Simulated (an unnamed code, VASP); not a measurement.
## NaCl: VASP beside the unnamed code

```
Cl Na
1.0
     3.50219    0.00000    0.00000
     0.00000    3.50219    0.00000
     0.00000    0.00000    3.50219
Cl Na
1 1
Direct
  0.50000 0.50000 0.50000
  0.00000 0.00000 0.00000
```

Alike in both runs: functional LDA; k mesh 8 × 8 × 8; occupations fermi-dirac, width 0.05 eV; no spin polarisation.

```csv
,VASP,unnamed code
version,VASP 6.6.1,unnamed code
potentials or method,"VASP PAW LDA potentials, release 64 (Cl, Na_pv)",unnamed-code PAW
plane-wave cutoff (eV),520,420
valence electrons in the cell,14,16
task,single point,band structure
```

VASP gave:

```
gap on the k mesh at the Fermi level (eV) : 3.61
least direct gap on the mesh (eV)         : 4.12
pressure (GPa)                            : -3.1
```

Question: What did the unnamed code give for the same quantities?

Answer: gap on the k mesh at the Fermi level (eV): 3.60; least direct gap on the mesh (eV): 4.11; pressure (GPa): -3.1.

LDA's correlation is that of Perdew and Zunger in VASP and of Perdew and Wang (1992) in the unnamed code. VASP's potentials hold 14 valence electrons a cell and the unnamed code's 16, so a difference there can come from the potentials and not from the codes.

Time and hardware:

|  | VASP | unnamed code |
| --- | --- | --- |
| wall time | not given | 1.9 s |
| run on | 1 core | 2 threads |
| processor | AMD EPYC 9R14 (Zen 4) | Intel Xeon at 2.7 GHz |
| launch command | `mpirun -np 1 vasp_std > vasp.out` | `dft run input.yaml --threads 2 --pin off --max-ram 5632MiB --backend cpu --events-out ev --progress --plain --runs-dir out` |

Each time is that of a single run on a host shared with other jobs, which can slow it. A time includes anything else that the run computed. The unnamed code was a development build. These times show the scale of the cost.
